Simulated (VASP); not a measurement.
# Tb3YPb (R-3m) in VASP: single point with PBE

Aim: the single point of Tb3YPb with PBE.

Everything below comes from runs of VASP 6.6.1. Logs are shortened: lines on timing, memory, paths and dates and some standing lists are left out, and cuts for length are marked.

**1. The cell of the first run**

Symmetry: R-3m, No. 166, trigonal system. The conventional cell has a = 6.996 Å, b = 6.996 Å, c = 13.889 Å, α = 90.00°, β = 90.00°, γ = 120.00°. Tb (site symmetry 2/m) has 2 Pb at 3.07 Å and 2 Y at 3.50 Å and 4 Tb at 3.50 Å within 4.0 Å. Y (site symmetry -3m) has 6 Tb at 3.50 Å and 6 Pb at 4.66 Å within 4.7 Å. Pb (site symmetry -3m) has 6 Tb at 3.07 Å within 4.0 Å.

The cell was generated, and may not be a known phase.

**2. Single point, PBE**

File INCAR:

```
PREC = Accurate
ENCUT = 500
EDIFF = 1E-6
ISMEAR = 0
SIGMA = 0.2
LREAL = F
LASPH = T
NELM = 200
ALGO = Normal
ISIF = 2
LWAVE = F
LCHARG = F
GGA = PE
NBANDS = 34
GGA_COMPAT = F
LMAXMIX = 6
```

File KPOINTS:

```
regular mesh
0
Gamma
  4 4 4
```

File POSCAR:

```
Tb3YPb
1.0
    3.4982007535      2.0196871467      4.6295974007
   -3.4982007535      2.0196871467      4.6295974007
    0.0000000000     -4.0393742935      4.6295974007
Tb Y Pb
3 1 1
Direct
    0.0000000000      0.0000000000      0.5000000000
    0.5000000000      0.0000000000      0.0000000000
    0.0000000000      0.5000000000      0.0000000000
    0.5000000000      0.5000000000      0.5000000000
    0.0000000000      0.0000000000      0.0000000000
```

Potentials or basis: VASP PAW PBE potentials, release 64 (Tb_3, Y_sv, Pb_d), 4f in core.

Command:

```console
> cat potpaw_PBE.64/Tb_3/POTCAR potpaw_PBE.64/Y_sv/POTCAR potpaw_PBE.64/Pb_d/POTCAR > POTCAR
> mpirun -np 1 vasp_std > vasp.out
```

OUTCAR:

```text
PREC = Accurate
   ENCUT = 500
   EDIFF = 1E-6
   ISMEAR = 0
   LREAL = F
   LASPH = T
   NELM = 200
   ISIF = 2
   GGA = PE

 ion  position               nearest neighbor table
   1  0.000  0.000  0.500-   5 3.07   5 3.07   4 3.50   4 3.50   3 3.50   3 3.50   2 3.50   2 3.50

   2  0.500  0.000  0.000-   5 3.07   5 3.07   3 3.50   3 3.50   4 3.50   1 3.50   4 3.50   1 3.50

   3  0.000  0.500  0.000-   5 3.07   5 3.07   2 3.50   2 3.50   1 3.50   4 3.50   1 3.50   4 3.50

   4  0.500  0.500  0.500-   1 3.50   1 3.50   2 3.50   2 3.50   3 3.50   3 3.50
   5  0.000  0.000  0.000-   2 3.07   3 3.07   3 3.07   2 3.07   1 3.07   1 3.07

  LATTYP: Found a trigonal (rhomboedric) cell.
 ALAT       =     6.1440798151
 COS(alpha) =     0.3516556119

  Lattice vectors:

 A1 = (   3.4982007535,   2.0196871467,   4.6295974007)
 A2 = (  -3.4982007535,   2.0196871467,   4.6295974007)
 A3 = (   0.0000000000,  -4.0393742935,   4.6295974007)

Analysis of symmetry for initial positions (statically):
=====================================================================
 Subroutine PRICEL returns:
 Original cell was already a primitive cell.

 Routine SETGRP: Setting up the symmetry group for a
 trigonal (rhombohedral) supercell.

 Subroutine GETGRP returns: Found 12 space group operations
 (whereof 12 operations were pure point group operations)
 out of a pool of 12 trial point group operations.

The static configuration has the point symmetry D_3d.

Analysis of symmetry for dynamics (positions and initial velocities):
=====================================================================
 Subroutine PRICEL returns:
 Original cell was already a primitive cell.

 Routine SETGRP: Setting up the symmetry group for a
 trigonal (rhombohedral) supercell.

 Subroutine GETGRP returns: Found 12 space group operations
 (whereof 12 operations were pure point group operations)
 out of a pool of 12 trial point group operations.

The dynamic configuration has the point symmetry D_3d.

 Subroutine INISYM returns: Found 12 space group operations
 (whereof 12 operations are pure point group operations),
 and found     1 'primitive' translations

----------------------------------------------------------------------------------------

                                     Primitive cell

  volume of cell :     196.2562

  direct lattice vectors                    reciprocal lattice vectors
     3.498200753  2.019687147  4.629597401     0.142930619  0.082521032  0.072000501
    -3.498200753  2.019687147  4.629597401    -0.142930619  0.082521032  0.072000501
     0.000000000 -4.039374293  4.629597401     0.000000000 -0.165042063  0.072000501

  length of vectors
     6.144079815  6.144079815  6.144079815     0.180063752  0.180063752  0.180063752

  position of ions in fractional coordinates (direct lattice)
     1.000000000  1.000000000  0.500000000
     0.500000000  0.000000000  1.000000000
     0.000000000  0.500000000  1.000000000
     0.500000000  0.500000000  0.500000000
     0.000000000  0.000000000  0.000000000

  ion indices of the primitive-cell ions
   primitive index   ion index
                 1           1
                 2           2
                 3           3
                 4           4
                 5           5

----------------------------------------------------------------------------------------

 KPOINTS: regular mesh

Automatic generation of k-mesh.
 Grid dimensions read from file:
 generate k-points for:    4    4    4

 Generating k-lattice:

  Cartesian coordinates                     Fractional coordinates (reciprocal lattice)
     0.035732655  0.020630258  0.018000125     0.250000000  0.000000000 -0.000000000
    -0.035732655  0.020630258  0.018000125     0.000000000  0.250000000 -0.000000000
     0.000000000 -0.041260516  0.018000125    -0.000000000 -0.000000000  0.250000000

  Length of vectors
     0.045015938  0.045015938  0.045015938

  Shift w.r.t. Gamma in fractional coordinates (k-lattice)
     0.000000000  0.000000000  0.000000000

 Subroutine IBZKPT returns following result:
 ===========================================

 Found     13 irreducible k-points:

 Following reciprocal coordinates:
            Coordinates               Weight
  0.000000  0.000000  0.000000      1.000000
  0.250000  0.000000  0.000000      6.000000
  0.500000  0.000000  0.000000      3.000000
  0.250000  0.250000  0.000000      6.000000
  0.500000  0.250000  0.000000     12.000000
 -0.250000  0.250000  0.000000      6.000000
  0.500000  0.500000  0.000000      3.000000
  0.250000  0.250000  0.250000      2.000000
  0.500000  0.250000  0.250000      6.000000
 -0.250000  0.250000  0.250000      6.000000
  0.500000  0.500000  0.250000      6.000000
 -0.250000  0.500000  0.250000      6.000000
  0.500000  0.500000  0.500000      1.000000
   k-points           NKPTS =     13   k-points in BZ     NKDIM =     13   number of bands    NBANDS=     34
   number of dos      NEDOS =    301   number of ions     NIONS =      5
   total plane-waves  NPLWV = 110592
   dimension x,y,z NGX =    48 NGY =   48 NGZ =   48
   dimension x,y,z NGXF=    96 NGYF=   96 NGZF=   96
   ions per type =               3   1   1
   NGX,Y,Z   is equivalent  to a cutoff of  12.99, 12.99, 12.99 a.u.
   NGXF,Y,Z  is equivalent  to a cutoff of  25.98, 25.98, 25.98 a.u.
 SYSTEM =  unknown system
   PREC   = accura    normal or accurate (medium, high low for compatibility)
   ISTART =      0    job   : 0-new  1-cont  2-samecut
   ICHARG =      2    charge: 1-file 2-atom 10-const
   ISPIN  =      1    spin polarized calculation?
   LNONCOLLINEAR =      F non collinear calculations
   LSORBIT =      F    spin-orbit coupling
   LASPH  =      T    aspherical Exc in radial PAW
   ENCUT  =  500.0 eV  36.75 Ry    6.06 a.u.  11.20 11.20 11.20*2*pi/ulx,y,z
   NELM   =    200;   NELMIN=  2; NELMDL= -5     # of ELM steps
   EDIFF  = 0.1E-05   stopping-criterion for ELM
   LREAL  =      F    real-space projection
   EDIFFG = 0.1E-04   stopping-criterion for IOM
   NSW    =      0    number of steps for IOM
   IBRION =     -1    ionic relax: 0-MD 1-quasi-New 2-CG
   NFREE  =      0    steps in history (QN), initial steepest desc. (CG)
   ISIF   =      2    stress and relaxation
   ISYM   =      2    0-nonsym 1-usesym 2-fastsym
   POTIM  = 0.5000    time-step for ionic-motion
   TEBEG  =    0.0;   TEEND  =   0.0 temperature during run
   PSTRESS=    0.0 pullay stress
   NELECT =      52.0000    total number of electrons
   NUPDOWN=      -1.0000    fix difference up-down
   EMIN   =  10.00;   EMAX   =-10.00  energy-range for DOS
   EFERMI =   0.00;   METHOD = LEGACY
   ISMEAR =     0;   SIGMA  =   0.20  broadening in eV -4-tet -1-fermi 0-gaus
   EFERMI_NEDOS =   21; number of points for ismear=-14 and -15
   IALGO  =     38    algorithm
   IMIX   =      4    mixing-type and parameters
     AMIX     =   0.40;   BMIX     =  1.00
     AMIX_MAG =   1.60;   BMIX_MAG =  1.00
  volume/ion in A,a.u.               =      39.25       264.88
  Fermi-wavevector in a.u.,A,eV,Ry     =   1.051481  1.987011 15.042774  1.105613
  Thomas-Fermi vector in A             =   2.186526
   LORBIT       =      0    0 simple, 1 ext, 2 COOP (PROOUT), +10 PAW based schemes
   GGA     = PE    functional components
   LHFCALC =     F    Hartree Fock is set to
   AEXX    =    0.0000 exact exchange contribution
   IVDW    =     0    specifies the selected vdW correction
   LEPSILON=     F    determine dielectric tensor
   LRPA    =     F    only Hartree local field effects (RPA)
 non-spin polarized calculation
 Gauss-broadening in eV      SIGMA  =   0.20
  energy-cutoff  :      500.00
  volume of cell :      196.26
 maximum number of plane-waves:      5014
 NGX is ok and might be reduce to    48

 number of electron      51.9999998 magnetization

 Free energy of the ion-electron system (eV)
  ---------------------------------------------------
  ext. energy  EPLUGINS =         0.00000000
  ---------------------------------------------------
  free energy    TOTEN  =       -21.75670171 eV

  energy without entropy =      -21.61335981  energy(sigma->0) =      -21.68503076

 E-fermi :   2.6732     XC(G=0):  -8.7426

 val. band max:        2.6557689315   @ k =   0.5000   0.5000   0.5000
 cond. band min:       2.6802874103   @ k =   0.5000   0.0000   0.0000
 fundamental gap:      0.0245184788
 Fermi energy:         2.6732459914

 k-point     1 :       0.0000    0.0000    0.0000
  band No.  band energies     occupation
      1     -40.7664      2.00000
      2     -20.8596      2.00000
      3     -20.7668      2.00000
      4     -20.7668      2.00000
      5     -20.4942      2.00000
      6     -20.2464      2.00000
[... 26 lines left out ...]
     33       5.3107      0.00000
     34       5.3383      0.00000

 k-point     2 :       0.2500    0.0000    0.0000
  band No.  band energies     occupation
      1     -40.7665      2.00000
      2     -20.8592      2.00000
      3     -20.7451      2.00000
      4     -20.7190      2.00000
      5     -20.4336      2.00000
      6     -20.2411      2.00000
[... 26 lines left out ...]
     33       4.8755      0.00000
     34       5.0730      0.00000

 k-point     3 :       0.5000    0.0000    0.0000
  band No.  band energies     occupation
      1     -40.7665      2.00000
      2     -20.8588      2.00000
      3     -20.7220      2.00000
      4     -20.6600      2.00000
      5     -20.3667      2.00000
      6     -20.2270      2.00000
[... 26 lines left out ...]
     33       4.3894      0.00000
     34       4.7316      0.00000
[... 297 lines left out ...]
 k-point    12 :      -0.2500    0.5000    0.2500
  band No.  band energies     occupation
      1     -40.7665      2.00000
      2     -20.8593      2.00000
      3     -20.7090      2.00000
      4     -20.6774      2.00000
      5     -20.3506      2.00000
      6     -20.2485      2.00000
[... 26 lines left out ...]
     33       4.2754      0.00000
     34       4.4440      0.00000

 k-point    13 :       0.5000    0.5000    0.5000
  band No.  band energies     occupation
      1     -40.7664      2.00000
      2     -20.8613      2.00000
      3     -20.7681      2.00000
      4     -20.7681      2.00000
      5     -20.5143      2.00000
      6     -20.2782      2.00000
[... 26 lines left out ...]
     33       4.4838      0.00000
     34       4.4839      0.00000

------------------------ aborting loop because EDIFF is reached ----------------------------------------

  FORCE on cell =-STRESS in cart. coord.  units (eV):
  Direction    XX          YY          ZZ          XY          YZ          ZX
  --------------------------------------------------------------------------------------
  -------------------------------------------------------------------------------------
  Total        0.8836630      0.8836630     -0.3423593      0.0000000      0.0000000      0.0000000
  in kB        7.2139634      7.2139634     -2.7949201      0.0000000      0.0000000      0.0000000
  external PRESSURE =       3.8776689 kB  Pullay stress =       0.0000000 kB

 VOLUME and BASIS-vectors are now :
 -----------------------------------------------------------------------------
  energy-cutoff  :      500.00
  volume of cell :      196.26
      direct lattice vectors                 reciprocal lattice vectors
     3.498200753  2.019687147  4.629597401     0.142930619  0.082521032  0.072000501
    -3.498200753  2.019687147  4.629597401    -0.142930619  0.082521032  0.072000501
     0.000000000 -4.039374293  4.629597401     0.000000000 -0.165042063  0.072000501

 POSITION                                       TOTAL-FORCE (eV/Angst)
 -----------------------------------------------------------------------------------
      0.00000     -2.01969      2.31480         0.000000      0.000000      0.000000
      1.74910      1.00984      2.31480        -0.000000      0.000000     -0.000000
     -1.74910      1.00984      2.31480        -0.000000     -0.000000     -0.000000
      0.00000     -0.00000      6.94440        -0.000000     -0.000000      0.000000
      0.00000      0.00000      0.00000         0.000000     -0.000000     -0.000000
 -----------------------------------------------------------------------------------
    total drift:                               -0.000000     -0.000000      0.000000

  FREE ENERGIE OF THE ION-ELECTRON SYSTEM (eV)
  ---------------------------------------------------
  free  energy   TOTEN  =       -21.7567017132 eV

  energy  without entropy=      -21.6133598052  energy(sigma->0) =      -21.68503076
```

It took 2.2 min on 1 thread of Intel Xeon 6975P-C (Granite Rapids), shared host; peak memory 0.37 GiB.

What came out:

* Free energy: -21.7567 eV
* Pressure: 0.4 GPa
* Band gap on the k mesh: zero (bands 26 and 27 overlap by 0.55 eV)

Stress tensor (GPa, compression positive):
```
 0.72  0.00  0.00
 0.00  0.72  0.00
 0.00  0.00 -0.28
```

Levels at points of the mesh, in eV from the Fermi level:
| k point | band 22 | band 23 | band 24 | band 25 | band 26 | band 27 | band 28 | band 29 | band 30 | band 31 |
| --- | --- | --- | --- | --- | --- | --- | --- | --- | --- | --- |
| (0.00, 0.00, 0.00) | -1.30 | -1.08 | -0.50 | -0.50 | -0.36 | -0.35 | -0.35 | -0.18 | 1.88 | 1.88 |
| (0.50, 0.00, 0.00) | -1.33 | -1.27 | -0.51 | -0.13 | 0.01 | 0.09 | 0.33 | 0.41 | 0.94 | 1.04 |
| (0.50, 0.50, 0.00) | -1.65 | -1.60 | -0.43 | -0.42 | 0.08 | 0.17 | 0.63 | 0.67 | 0.75 | 0.75 |
| (0.50, 0.50, 0.50) | -2.49 | -1.96 | -0.85 | -0.60 | -0.60 | -0.02 | 1.14 | 1.14 | 1.26 | 1.26 |

Caveat: spin-orbit coupling is left out, which moves the levels of the heavy elements; the 4f electrons are frozen in the core, so they carry no moment and show no levels. Spin polarisation is off, so any magnetic state and its effect on volume and gap are missing.

The gap in the log of VASP goes by the Fermi energy; the results here count the filled bands.